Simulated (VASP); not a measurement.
# BF (Cmcm) in VASP: single point with PBE

Aim: the single point of BF with PBE.

Program: VASP 6.6.1. These are calculated values, not measurements. Logs are shortened: lines on timing, memory, paths and dates and some standing lists are left out, and cuts for length are marked.

### 1 The cell of the first run

The structure is orthorhombic, space group Cmcm (No. 63). Conventional cell: a = 2.435 Å, b = 11.857 Å, c = 3.085 Å, α = 90.00°, β = 90.00°, γ = 90.00°. Within 2.1 Å of B (site symmetry m2m) lie 2 F at 1.58 Å and 2 B at 1.74 Å. Within 2.1 Å of F (site symmetry m2m) lie 2 B at 1.58 Å.

### 2 Single point, PBE

Input file POSCAR:

```
BF
1.0
    1.2174069498     -5.9284318654      0.0000000000
    1.2174069498      5.9284318654      0.0000000000
    0.0000000000      0.0000000000      3.0854941405
B F
2 2
Direct
    0.5340982812      0.4659017188      0.2500000000
    0.4659017188      0.5340982812      0.7500000000
    0.1189120792      0.8810879208      0.2500000000
    0.8810879208      0.1189120792      0.7500000000
```

Input file INCAR.step1:

```
ALGO = Normal
EDIFF = 1E-6
ENCUT = 520
GGA = PE
ISIF = 2
ISMEAR = 0
LASPH = T
LCHARG = T
LREAL = F
LWAVE = F
NBANDS = 18
NELM = 80
PREC = Accurate
SIGMA = 0.02
```

Input file KPOINTS.step1:

```
k-points
0
Gamma
  12 12 10
```

Input file INCAR.step2:

```
ALGO = Normal
EDIFF = 1E-6
ENCUT = 520
GGA = PE
ICHARG = 11
ISIF = 2
ISMEAR = -5
LASPH = T
LCHARG = F
LORBIT = 11
LREAL = F
LWAVE = F
NBANDS = 18
NEDOS = 2001
NELM = 80
PREC = Accurate
SIGMA = 0.02
```

Input file KPOINTS.step2:

```
k-points
0
Gamma
  18 18 15
```

Potentials or basis: VASP PAW PBE potentials, release 64 (B, F).

Command:

```console
cat potpaw_PBE.64/B/POTCAR potpaw_PBE.64/F/POTCAR > POTCAR
cp INCAR.step1 INCAR
cp KPOINTS.step1 KPOINTS
mpirun -np 1 vasp_std > vasp.out
cp INCAR.step2 INCAR
cp KPOINTS.step2 KPOINTS
mpirun -np 1 vasp_std > vasp.out
```

OUTCAR:

```text
EDIFF = 1E-6
   ENCUT = 520
   GGA = PE
   ICHARG = 11
   ISIF = 2
   ISMEAR = -5
   LASPH = T
   LORBIT = 11
   LREAL = F
   NELM = 80
   PREC = Accurate

 ion  position               nearest neighbor table
   1  0.534  0.466  0.250-   3 1.58   3 1.58   2 1.74   2 1.74
   2  0.466  0.534  0.750-   4 1.58   4 1.58   1 1.74   1 1.74
   3  0.119  0.881  0.250-   1 1.58   1 1.58
   4  0.881  0.119  0.750-   2 1.58   2 1.58

  LATTYP: Found a base centered orthorhombic cell.
 ALAT       =     2.4348138996
 B/A-ratio  =     4.8697207342
 C/A-ratio  =     1.2672402359

  Lattice vectors:

 A1 = (   1.2174069498,  -5.9284318654,   0.0000000000)
 A2 = (   1.2174069498,   5.9284318654,   0.0000000000)
 A3 = (   0.0000000000,   0.0000000000,   3.0854941405)

Analysis of symmetry for initial positions (statically):
=====================================================================
 Subroutine PRICEL returns:
 Original cell was already a primitive cell.

 Routine SETGRP: Setting up the symmetry group for a
 base centered orthorhombic supercell.

 Subroutine GETGRP returns: Found  8 space group operations
 (whereof  4 operations were pure point group operations)
 out of a pool of  8 trial point group operations.

The static configuration has the point symmetry C_2h.
 The point group associated with its full space group is D_2h.

Analysis of symmetry for dynamics (positions and initial velocities):
=====================================================================
 Subroutine PRICEL returns:
 Original cell was already a primitive cell.

 Routine SETGRP: Setting up the symmetry group for a
 base centered orthorhombic supercell.

 Subroutine GETGRP returns: Found  8 space group operations
 (whereof  4 operations were pure point group operations)
 out of a pool of  8 trial point group operations.

The dynamic configuration has the point symmetry C_2h.
 The point group associated with its full space group is D_2h.

 Subroutine INISYM returns: Found  8 space group operations
 (whereof  4 operations are pure point group operations),
 and found     1 'primitive' translations

----------------------------------------------------------------------------------------

                                     Primitive cell

  volume of cell :      44.5380

  direct lattice vectors                    reciprocal lattice vectors
     1.217406950 -5.928431865  0.000000000     0.410709007 -0.084339335  0.000000000
     1.217406950  5.928431865  0.000000000     0.410709007  0.084339335  0.000000000
     0.000000000  0.000000000  3.085494140     0.000000000  0.000000000  0.324097196

  length of vectors
     6.052138801  6.052138801  3.085494140     0.419279158  0.419279158  0.324097196

  position of ions in fractional coordinates (direct lattice)
     0.534098281  0.465901719  0.250000000
     0.465901719  0.534098281  0.750000000
     0.118912079  0.881087921  0.250000000
     0.881087921  0.118912079  0.750000000

  ion indices of the primitive-cell ions
   primitive index   ion index
                 1           1
                 2           2
                 3           3
                 4           4

----------------------------------------------------------------------------------------

 KPOINTS: k-points

Automatic generation of k-mesh.
 Grid dimensions read from file:
 generate k-points for:   18   18   15

 Generating k-lattice:

  Cartesian coordinates                     Fractional coordinates (reciprocal lattice)
     0.022817167 -0.004685519  0.000000000     0.055555556 -0.000000000  0.000000000
     0.022817167  0.004685519  0.000000000    -0.000000000  0.055555556  0.000000000
     0.000000000  0.000000000  0.021606480     0.000000000  0.000000000  0.066666667

  Length of vectors
     0.023293287  0.023293287  0.021606480

  Shift w.r.t. Gamma in fractional coordinates (k-lattice)
     0.000000000  0.000000000  0.000000000

 TETIRR: Found   7299 inequivalent tetrahedra from    29160

 Subroutine IBZKPT returns following result:
 ===========================================

 Found    728 irreducible k-points:

 Following reciprocal coordinates:
            Coordinates               Weight
  0.000000  0.000000  0.000000      1.000000
  0.055556 -0.000000  0.000000      4.000000
  0.111111 -0.000000  0.000000      4.000000
  0.166667 -0.000000  0.000000      4.000000
  0.222222 -0.000000  0.000000      4.000000
  0.277778 -0.000000  0.000000      4.000000
[... 16 lines left out ...]
 -0.277778  0.055556  0.000000      4.000000
 -0.222222  0.055556  0.000000      4.000000
 [... further k-points ...]
   k-points           NKPTS =    728   k-points in BZ     NKDIM =    728   number of bands    NBANDS=     18
   number of dos      NEDOS =   2001   number of ions     NIONS =      4
   total plane-waves  NPLWV =  55296
   dimension x,y,z NGX =    48 NGY =   48 NGZ =   24
   dimension x,y,z NGXF=    96 NGYF=   96 NGZF=   48
   ions per type =               2   2
   NGX,Y,Z   is equivalent  to a cutoff of  13.19, 13.19, 12.93 a.u.
   NGXF,Y,Z  is equivalent  to a cutoff of  26.37, 26.37, 25.86 a.u.
 SYSTEM =  unknown system
   PREC   = accura    normal or accurate (medium, high low for compatibility)
   ISTART =      0    job   : 0-new  1-cont  2-samecut
   ICHARG =     11    charge: 1-file 2-atom 10-const
   ISPIN  =      1    spin polarized calculation?
   LNONCOLLINEAR =      F non collinear calculations
   LSORBIT =      F    spin-orbit coupling
   LASPH  =      T    aspherical Exc in radial PAW
   ENCUT  =  520.0 eV  38.22 Ry    6.18 a.u.  11.25 11.25  5.74*2*pi/ulx,y,z
   NELM   =     80;   NELMIN=  2; NELMDL=  0     # of ELM steps
   EDIFF  = 0.1E-05   stopping-criterion for ELM
   LREAL  =      F    real-space projection
   EDIFFG = 0.1E-04   stopping-criterion for IOM
   NSW    =      0    number of steps for IOM
   IBRION =     -1    ionic relax: 0-MD 1-quasi-New 2-CG
   NFREE  =      0    steps in history (QN), initial steepest desc. (CG)
   ISIF   =      2    stress and relaxation
   ISYM   =      2    0-nonsym 1-usesym 2-fastsym
   POTIM  = 0.5000    time-step for ionic-motion
   TEBEG  =    0.0;   TEEND  =   0.0 temperature during run
   PSTRESS=    0.0 pullay stress
   NELECT =      20.0000    total number of electrons
   NUPDOWN=      -1.0000    fix difference up-down
   EMIN   =  10.00;   EMAX   =-10.00  energy-range for DOS
   EFERMI =   0.00;   METHOD = LEGACY
   ISMEAR =    -5;   SIGMA  =   0.02  broadening in eV -4-tet -1-fermi 0-gaus
   EFERMI_NEDOS =   21; number of points for ismear=-14 and -15
   IALGO  =     38    algorithm
   IMIX   =      4    mixing-type and parameters
     AMIX     =   0.40;   BMIX     =  1.00
     AMIX_MAG =   1.60;   BMIX_MAG =  1.00
  volume/ion in A,a.u.               =      11.13        75.14
  Fermi-wavevector in a.u.,A,eV,Ry     =   1.253645  2.369046 21.383281  1.571627
  Thomas-Fermi vector in A             =   2.387488
   LORBIT       =     11    0 simple, 1 ext, 2 COOP (PROOUT), +10 PAW based schemes
   GGA     = PE    functional components
   LHFCALC =     F    Hartree Fock is set to
   AEXX    =    0.0000 exact exchange contribution
   IVDW    =     0    specifies the selected vdW correction
   LEPSILON=     F    determine dielectric tensor
   LRPA    =     F    only Hartree local field effects (RPA)
 non-spin polarized calculation
 Fermi weights with tetrahedron method with Bloechl corrections
  energy-cutoff  :      520.00
  volume of cell :       44.54
 maximum number of plane-waves:      1225
 NGX is ok and might be reduce to    48

 number of electron      20.0000011 magnetization

 Free energy of the ion-electron system (eV)
  ---------------------------------------------------
  ext. energy  EPLUGINS =         0.00000000
  ---------------------------------------------------
  free energy    TOTEN  =       -21.96533517 eV

  energy without entropy =      -21.96533517  energy(sigma->0) =      -21.96533517

 E-fermi :   1.7647     XC(G=0):  -8.9188

 val. band max:        1.7464045332   @ k =   0.5000   0.5000   0.0000
 cond. band min:       3.2602295823   @ k =   0.5000   0.5000   0.0000
 fundamental gap:      1.5138250490
 Fermi energy:         1.7646891018

 k-point     1 :       0.0000    0.0000    0.0000
  band No.  band energies     occupation
      1     -25.1258      2.00000
      2     -24.9121      2.00000
      3      -9.1852      2.00000
      4      -6.0014      2.00000
      5      -5.5474      2.00000
      6      -5.5128      2.00000
[... 10 lines left out ...]
     17      14.5596      0.00000
     18      15.2670      0.00000

 k-point     2 :       0.0556   -0.0000    0.0000
  band No.  band energies     occupation
      1     -25.1032      2.00000
      2     -24.8903      2.00000
      3      -9.1526      2.00000
      4      -6.0022      2.00000
      5      -5.6810      2.00000
      6      -5.5123      2.00000
[... 10 lines left out ...]
     17      14.5134      0.00000
     18      15.2947      0.00000

 k-point     3 :       0.1111   -0.0000    0.0000
  band No.  band energies     occupation
      1     -25.0371      2.00000
      2     -24.8274      2.00000
      3      -9.0612      2.00000
      4      -6.1231      2.00000
      5      -6.0538      2.00000
      6      -5.7714      2.00000
[... 412 lines left out ...]
 k-point    23 :      -0.2778    0.0556    0.0000
  band No.  band energies     occupation
      1     -24.8002      2.00000
      2     -24.6065      2.00000
      3      -8.8420      2.00000
      4      -7.2261      2.00000
      5      -7.1992      2.00000
      6      -5.8899      2.00000
[... 10 lines left out ...]
     17      14.3062      0.00000
     18      15.3396      0.00000

 k-point    24 :      -0.2222    0.0556    0.0000
  band No.  band energies     occupation
      1     -24.9319      2.00000
      2     -24.7309      2.00000
      3      -8.9292      2.00000
      4      -6.6894      2.00000
      5      -6.5270      2.00000
      6      -5.9111      2.00000
[... 10 lines left out ...]
     17      14.2976      0.00000
     18      15.3021      0.00000

 [... further k-points ...]

------------------------ aborting loop because EDIFF is reached ----------------------------------------

  FORCE on cell =-STRESS in cart. coord.  units (eV):
  Direction    XX          YY          ZZ          XY          YZ          ZX
  --------------------------------------------------------------------------------------
  -------------------------------------------------------------------------------------
  Total        0.2285785      0.0346705     -0.0976115      0.0000000      0.0000000      0.0000000
  in kB        8.2227207      1.2472130     -3.5114063      0.0000000      0.0000000      0.0000000
  external PRESSURE =       1.9861758 kB  Pullay stress =       0.0000000 kB

 VOLUME and BASIS-vectors are now :
 -----------------------------------------------------------------------------
  energy-cutoff  :      520.00
  volume of cell :       44.54
      direct lattice vectors                 reciprocal lattice vectors
     1.217406950 -5.928431865  0.000000000     0.410709007 -0.084339335  0.000000000
     1.217406950  5.928431865  0.000000000     0.410709007  0.084339335  0.000000000
     0.000000000  0.000000000  3.085494140     0.000000000  0.000000000  0.324097196

 POSITION                                       TOTAL-FORCE (eV/Angst)
 -----------------------------------------------------------------------------------
      1.21741     -0.40430      0.77137         0.000000      0.063022      0.000000
      1.21741      0.40430      2.31412         0.000000     -0.063022     -0.000000
      1.21741      4.51851      0.77137         0.000000     -0.063280      0.000000
      1.21741     -4.51851      2.31412         0.000000      0.063280      0.000000
 -----------------------------------------------------------------------------------
    total drift:                                0.000000     -0.000000      0.000000

  FREE ENERGIE OF THE ION-ELECTRON SYSTEM (eV)
  ---------------------------------------------------
  free  energy   TOTEN  =       -21.9653351708 eV

  energy  without entropy=      -21.9653351708  energy(sigma->0) =      -21.96533517

 total charge

# of ion       s       p       d       tot
------------------------------------------
    1        0.694   1.152   0.000   1.846
    2        0.694   1.152   0.000   1.846
    3        1.743   4.373   0.000   6.115
    4        1.743   4.373   0.000   6.115
--------------------------------------------------
tot          4.874  11.049   0.000  15.922
```

Wall time 6.3 min (1 thread of Intel Xeon Platinum 8488C (Sapphire Rapids), shared host); peak memory 0.57 GiB.

Results:

- Valence electrons inside the program's atomic spheres: B 1.85; F 6.12

Levels at points of the mesh, in eV from the valence-band top:
| k point | band 7 | band 8 | band 9 | band 10 | band 11 | band 12 | band 13 | band 14 |
| --- | --- | --- | --- | --- | --- | --- | --- | --- |
| (0.00, 0.00, 0.00) | -7.00 | -6.44 | -4.70 | -0.01 | 1.83 | 5.29 | 7.19 | 8.65 |
| (0.50, 0.00, 0.00) | -5.90 | -5.74 | -4.04 | -0.24 | 1.64 | 6.04 | 10.22 | 10.58 |
| (0.50, 0.50, 0.00) | -6.99 | -6.47 | -4.38 | 0.00 | 1.51 | 6.34 | 7.18 | 7.19 |
